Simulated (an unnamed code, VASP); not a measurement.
**One calculation of HC20, two programs**

```xyz
21
Lattice="4.9292 0.0000 0.0000 0.0000 6.8054 0.0000 0.0000 0.0000 22.2347" Properties=species:S:1:pos:R:3 pbc="T T T"
C     1.5393    1.7014    4.0000
C     4.0039    1.7014    4.0000
C     0.3069    1.7014    4.7117
C     2.7715    1.7014    4.7117
C     0.9227    5.1040    5.0675
C     3.3873    5.1040    5.0675
C     2.1549    5.1040    5.7792
C     4.6195    5.1040    5.7792
C     0.3061    1.7014    6.1349
C     2.7708    1.7014    6.1349
C     1.5381    1.7014    6.8283
C     4.0027    1.7014    6.8283
C     2.1546    5.1040    7.3582
C     4.6192    5.1040    7.3582
C     0.9201    5.1040    7.9278
C     3.3847    5.1040    7.9278
C     1.5377    1.7015    8.3169
C     4.0023    1.7015    8.3169
C     0.3064    1.7015    8.9347
C     2.7710    1.7015    8.9347
H     1.9495    2.8357   11.4347
```

Alike in both runs: task single point; functional PBE; dispersion D3(BJ); k mesh 6 × 4 × 1; occupations gaussian, width 0.1 eV; no spin polarisation.

|  | VASP | unnamed code |
| --- | --- | --- |
| version | VASP 6.6.1 | unnamed code |
| potentials or method | VASP PAW PBE potentials, release 64 (C, H) | scalar-relativistic, plane waves, PAW |
| plane-wave cutoff (eV) | 520 | 420 |
| valence electrons in the cell | 81 | 81 |

The unnamed code gave:

* gap on the k mesh at the Fermi level (eV): none
* rms of the force components (eV/Å): 1.137

Problem. Estimate VASP's values.

Solution. gap on the k mesh at the Fermi level (eV): none; rms of the force components (eV/Å): 1.129.

Atom by atom the forces differ by 0.013 eV/Å (rms over components). A gap of «none» marks a metal or a gap that the smearing closes.

Cost of the runs:

- unnamed code: 38 s of wall time on 4 threads of an Arm Neoverse N1, started by `dft run input.yaml --threads 4 --pin off --max-ram 12288MiB --backend cpu --events-out ev --progress --plain --runs-dir out`.

Each run was timed once on a host shared with other jobs, which can slow it. A run may also have computed things that aren't shown. The unnamed code was a development build.
